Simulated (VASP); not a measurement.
# WSe (F-43m) in VASP: relaxation of cell and atoms with r2SCAN+U

Aim: the relaxation of cell and atoms of WSe with r2SCAN+U.

Program: VASP 6.6.1. These are calculated values, not measurements. Logs are shortened: lines on timing, memory, paths and dates and some standing lists are left out, and cuts for length are marked.

### 1 The cell of the first run

The structure is cubic, space group F-43m (No. 216). The conventional cell has a = 6.204 Å, b = 6.204 Å, c = 6.204 Å, α = 90.00°, β = 90.00°, γ = 90.00°. W (site symmetry -43m) has 4 Se at 2.69 Å within 3.5 Å. Within 3.5 Å of Se (site symmetry -43m) lie 4 W at 2.69 Å.

### 2 Relaxation of cell and atoms, r2SCAN+U

POSCAR

```
WSe
1.0
    0.0000000000      3.1021847864      3.1021847864
    3.1021847864      0.0000000000      3.1021847864
    3.1021847864      3.1021847864      0.0000000000
W Se
1 1
Direct
    0.0000000000      0.0000000000      0.0000000000
    0.2500000000      0.2500000000      0.2500000000
```

INCAR.step1

```
SYSTEM = WSe
  PREC = Accurate
  ENCUT = 600
  ISMEAR = 0
  SIGMA = 0.1
  LREAL = .FALSE.
  LASPH = .TRUE.
  NELM = 150
  LMAXMIX = 4
  LDAU = .TRUE.
  LDAUTYPE = 2
  LDAUL = 2 -1
  LDAUU = 6.2 0
  LDAUJ = 0 0
  GGA = PE
  ALGO = Normal
  EDIFF = 1E-4
  LWAVE = .TRUE.
  LCHARG = .FALSE.
```

INCAR.step2

```
SYSTEM = WSe
  PREC = Accurate
  ENCUT = 600
  EDIFF = 1E-7
  ISMEAR = 0
  SIGMA = 0.1
  LREAL = .FALSE.
  LASPH = .TRUE.
  NELM = 150
  ALGO = Normal
  ISIF = 3
  LWAVE = .FALSE.
  LCHARG = .FALSE.
  LMAXMIX = 4
  LDAU = .TRUE.
  LDAUTYPE = 2
  LDAUL = 2 -1
  LDAUU = 6.2 0
  LDAUJ = 0 0
  LDAUPRINT = 1
  METAGGA = R2SCAN
  LMIXTAU = .TRUE.
  IBRION = 2
  NSW = 80
  EDIFFG = -0.01
  ISTART = 1
```

KPOINTS

```
regular mesh
0
G
  12 12 12
  0 0 0
```

Potentials or basis: VASP PAW PBE potentials, release 64 (W_sv, Se).

Launch:

```console
$ cat potpaw_PBE.64/W_sv/POTCAR potpaw_PBE.64/Se/POTCAR > POTCAR
$ cp INCAR.step1 INCAR
$ mpirun -np 1 vasp_std > vasp.out
$ cp INCAR.step2 INCAR
$ mpirun -np 1 vasp_std > vasp.out
```

OUTCAR:

```text
SYSTEM = WSe
   PREC = Accurate
   ENCUT = 600
   EDIFF = 1E-7
   ISMEAR = 0
   LREAL = .FALSE.
   LASPH = .TRUE.
   NELM = 150
   ISIF = 3
   METAGGA = R2SCAN
   IBRION = 2
   NSW = 80
   EDIFFG = -0.01
   ISTART = 1

 ion  position               nearest neighbor table
   1  0.000  0.000  0.000-   2 2.69   2 2.69   2 2.69   2 2.69
   2  0.250  0.250  0.250-   1 2.69   1 2.69   1 2.69   1 2.69

  LATTYP: Found a face centered cubic cell.
 ALAT       =     6.2043695728

  Lattice vectors:

 A1 = (   0.0000000000,   3.1021847864,   3.1021847864)
 A2 = (   3.1021847864,   0.0000000000,   3.1021847864)
 A3 = (   3.1021847864,   3.1021847864,   0.0000000000)

Analysis of symmetry for initial positions (statically):
=====================================================================
 Subroutine PRICEL returns:
 Original cell was already a primitive cell.

 Routine SETGRP: Setting up the symmetry group for a
 face centered cubic supercell.

 Subroutine GETGRP returns: Found 24 space group operations
 (whereof 24 operations were pure point group operations)
 out of a pool of 48 trial point group operations.

The static configuration has the point symmetry T_d .

Analysis of symmetry for dynamics (positions and initial velocities):
=====================================================================
 Subroutine PRICEL returns:
 Original cell was already a primitive cell.

 Routine SETGRP: Setting up the symmetry group for a
 face centered cubic supercell.

 Subroutine GETGRP returns: Found 24 space group operations
 (whereof 24 operations were pure point group operations)
 out of a pool of 48 trial point group operations.

The dynamic configuration has the point symmetry T_d .

 Subroutine INISYM returns: Found 24 space group operations
 (whereof 24 operations are pure point group operations),
 and found     1 'primitive' translations

----------------------------------------------------------------------------------------

                                     Primitive cell

  volume of cell :      59.7081

  direct lattice vectors                    reciprocal lattice vectors
     0.000000000  3.102184786  3.102184786    -0.161176730  0.161176730  0.161176730
     3.102184786  0.000000000  3.102184786     0.161176730 -0.161176730  0.161176730
     3.102184786  3.102184786  0.000000000     0.161176730  0.161176730 -0.161176730

  length of vectors
     4.387151798  4.387151798  4.387151798     0.279166286  0.279166286  0.279166286
[... 241 lines left out ...]

 number of electron      20.0000002 magnetization

 E-fermi :   4.8624     XC(G=0): -10.4146

 val. band max:        4.8097541333   @ k =  -0.2500   0.4167   0.1667
 cond. band min:       4.8638956900   @ k =  -0.4167   0.4167   0.0000
 fundamental gap:      0.0541415567
 Fermi energy:         4.8624128025

 k-point     1 :       0.0000    0.0000    0.0000
  band No.  band energies     occupation
      1     -70.5180      2.00000
      2     -34.1358      2.00000
      3     -34.1358      2.00000
      4     -34.1358      2.00000
      5     -10.0428      2.00000
      6       0.9114      2.00000
      7       0.9115      2.00000
      8       0.9115      2.00000
      9       3.7366      2.00000
     10       3.7372      2.00000
     11       5.6647      0.00000
     12      10.9197      0.00000
     13      10.9200      0.00000
     14      10.9200      0.00000
[... 492 lines left out ...]
  FREE ENERGIE OF THE ION-ELECTRON SYSTEM (eV)
  ---------------------------------------------------
  free  energy   TOTEN  =       -57.2790958310 eV

  energy  without entropy=      -57.2790338292  energy(sigma->0) =      -57.27906483

atom =   1  type =  1  l = 2

 onsite density matrix

spin component  1

  0.0941 -0.0000 -0.0000  0.0000  0.0000
 -0.0000  0.0941  0.0000  0.0000  0.0000
 -0.0000  0.0000  0.7263 -0.0000  0.0000
  0.0000  0.0000 -0.0000  0.0941  0.0000
  0.0000  0.0000  0.0000  0.0000  0.7263

spin component  2

  0.0941 -0.0000 -0.0000  0.0000  0.0000
 -0.0000  0.0941  0.0000  0.0000  0.0000
 -0.0000  0.0000  0.7263 -0.0000  0.0000
  0.0000  0.0000 -0.0000  0.0941  0.0000
  0.0000  0.0000  0.0000  0.0000  0.7263

 occupancies and eigenvectors

  o =  0.0941  v =  1.0000  0.0000  0.0000  0.0000  0.0000  0.0000  0.0000  0.0000  0.0000  0.0000      0.0000  0.0000  0.0000  0.0000  0.0000  0.0000  0.0000  0.0000  0.0000  0.0000
  o =  0.0941  v =  0.0000  0.0000  0.0000  0.0000  0.0000  1.0000  0.0000  0.0000  0.0000  0.0000      0.0000  0.0000  0.0000  0.0000  0.0000  0.0000  0.0000  0.0000  0.0000  0.0000
  o =  0.0941  v =  0.0000 -0.5185 -0.0000 -0.8551 -0.0000  0.0000  0.0000  0.0000  0.0000  0.0000      0.0000  0.0000  0.0000  0.0000  0.0000  0.0000  0.0000  0.0000  0.0000  0.0000
  o =  0.0941  v =  0.0000  0.0000  0.0000  0.0000  0.0000  0.0000 -0.5185 -0.0000 -0.8551 -0.0000      0.0000  0.0000  0.0000  0.0000  0.0000  0.0000  0.0000  0.0000  0.0000  0.0000
  o =  0.0941  v =  0.0000 -0.8551 -0.0000  0.5185 -0.0000  0.0000  0.0000  0.0000  0.0000  0.0000      0.0000  0.0000  0.0000  0.0000  0.0000  0.0000  0.0000  0.0000  0.0000  0.0000
  o =  0.0941  v =  0.0000  0.0000  0.0000  0.0000  0.0000  0.0000 -0.8551 -0.0000  0.5185 -0.0000      0.0000  0.0000  0.0000  0.0000  0.0000  0.0000  0.0000  0.0000  0.0000  0.0000
  o =  0.7263  v =  0.0000  0.0000 -0.9732 -0.0000  0.2298  0.0000  0.0000  0.0000  0.0000  0.0000      0.0000  0.0000  0.0000  0.0000  0.0000  0.0000  0.0000  0.0000  0.0000  0.0000
  o =  0.7263  v =  0.0000  0.0000  0.0000  0.0000  0.0000  0.0000  0.0000 -0.9732 -0.0000  0.2298      0.0000  0.0000  0.0000  0.0000  0.0000  0.0000  0.0000  0.0000  0.0000  0.0000
  o =  0.7263  v =  0.0000 -0.0000  0.2298 -0.0000  0.9732  0.0000  0.0000  0.0000  0.0000  0.0000      0.0000  0.0000  0.0000  0.0000  0.0000  0.0000  0.0000  0.0000  0.0000  0.0000
  o =  0.7263  v =  0.0000  0.0000  0.0000  0.0000  0.0000  0.0000 -0.0000  0.2298 -0.0000  0.9732      0.0000  0.0000  0.0000  0.0000  0.0000  0.0000  0.0000  0.0000  0.0000  0.0000

--------------------------------------- Ionic step        7  -------------------------------------------

 number of electron      20.0000001 magnetization

 Free energy of the ion-electron system (eV)
  ---------------------------------------------------
  ext. energy  EPLUGINS =         0.00000000
  ---------------------------------------------------
  free energy    TOTEN  =       -57.27910362 eV

  energy without entropy =      -57.27904973  energy(sigma->0) =      -57.27907668

 E-fermi :   4.1718     XC(G=0):  -9.9331

 val. band max:        4.0199488797   @ k =  -0.2500   0.5000   0.2500
 cond. band min:       4.3127165218   @ k =   0.5000   0.5000   0.0000
 fundamental gap:      0.2927676421
 Fermi energy:         4.1717860918

 k-point     1 :       0.0000    0.0000    0.0000
  band No.  band energies     occupation
      1     -71.3486      2.00000
      2     -34.9353      2.00000
      3     -34.9353      2.00000
      4     -34.9353      2.00000
      5     -10.3762      2.00000
      6       0.4905      2.00000
      7       0.4907      2.00000
      8       0.4907      2.00000
      9       2.9309      2.00000
     10       2.9320      2.00000
     11       4.5908      0.00000
     12       9.8804      0.00000
     13       9.8810      0.00000
     14       9.8810      0.00000
[... 420 lines left out ...]
  FREE ENERGIE OF THE ION-ELECTRON SYSTEM (eV)
  ---------------------------------------------------
  free  energy   TOTEN  =       -57.2791036239 eV

  energy  without entropy=      -57.2790497311  energy(sigma->0) =      -57.27907668

 reached required accuracy - stopping structural energy minimisation
```

OSZICAR.step1:

```text
N       E                     dE             d eps       ncg     rms          rms(c)
DAV:   1     0.147117410429E+03    0.14712E+03   -0.10891E+04  2016   0.150E+03
DAV:   2    -0.774051251987E+00   -0.14789E+03   -0.14578E+03  2394   0.350E+02
DAV:   3    -0.752927027001E+01   -0.67552E+01   -0.66384E+01  2748   0.664E+01
[... 31 lines left out ...]
DAV:  35    -0.623505095906E+01   -0.68966E-01   -0.48234E-01  2380   0.177E+00    0.556E-01
DAV:  36    -0.625525511676E+01   -0.20204E-01   -0.30669E-02  2512   0.521E-01    0.628E-01
DAV:  37    -0.626773203289E+01   -0.12477E-01   -0.87144E-03  2214   0.263E-01    0.673E-01
DAV:  38    -0.627247567181E+01   -0.47436E-02   -0.12634E-03  1920   0.109E-01    0.689E-01
DAV:  39    -0.627252365641E+01   -0.47985E-04   -0.12025E-05  1026   0.338E-02
   1 F= -.62725237E+01 E0= -.62610433E+01  d E =-.229607E-01
```

Wall time 50 min (1 thread of AMD EPYC 7R13, shared host); peak memory 0.29 GiB.

Results:

```yaml
Free_energy: -57.2791 eV
Relaxed_volume: 27.47 Å³/atom
Relaxed_cell: a = 4.267 Å, b = 4.267 Å, c = 4.267 Å, α = 60.00°, β = 60.00°, γ = 60.00°
Space_group_after_relaxing_to_0.1_Å: F-43m (No. 216)
Energy_gained_by_relaxing: 1022.0 meV/atom
Ionic_steps: 7
Pressure_after_relaxing: 0.0 GPa
Band_gap_on_the_k_mesh: 0.29 eV (least direct gap 0.47 eV)
```

The path:
```csv
step,energy change (eV),largest force (eV/Å),pressure (GPa),volume (Å³)
1,0.0000,0.0000,-16.65,59.71
2,-0.3319,0.0000,45.90,36.72
3,-1.6232,0.0000,13.98,44.66
4,-1.9541,0.0000,6.20,50.12
5,-2.0436,0.0000,0.43,54.53
6,-2.0441,0.0000,0.07,54.85
7,-2.0441,0.0000,-0.03,54.94
```

Final structure:
```
W Se
1.0
     0.00000    3.01730    3.01730
     3.01730    0.00000    3.01730
     3.01730    3.01730    0.00000
W Se
1 1
Direct
  0.00000 0.00000 0.00000
  0.25000 0.25000 0.25000
```

Levels at points of the mesh, in eV from the valence-band top:
```csv
k point,band 6,band 7,band 8,band 9,band 10,band 11,band 12,band 13,band 14
"(0.00, 0.00, 0.00)",-3.53,-3.53,-3.53,-1.09,-1.09,0.57,5.86,5.86,5.86
"(0.50, 0.00, 0.00)",-5.31,-3.64,-3.64,-0.42,-0.42,1.80,3.62,3.88,3.88
"(0.50, 0.50, 0.00)",-5.77,-3.27,-3.27,-0.79,-0.48,0.29,3.31,3.31,6.37
```

Eigenvalues of the final occupation matrices:
```tsv
site	spin	trace	eigenvalues
site 1 d	1	1.73	0.09 0.09 0.09 0.73 0.73
site 1 d	2	1.73	0.09 0.09 0.09 0.73 0.73
```

Caveat: the PAW data sets were made with another functional, which shifts forces and pressure a little; spin-orbit coupling is left out, which moves the levels of the heavy elements. A k mesh can miss the band edges.
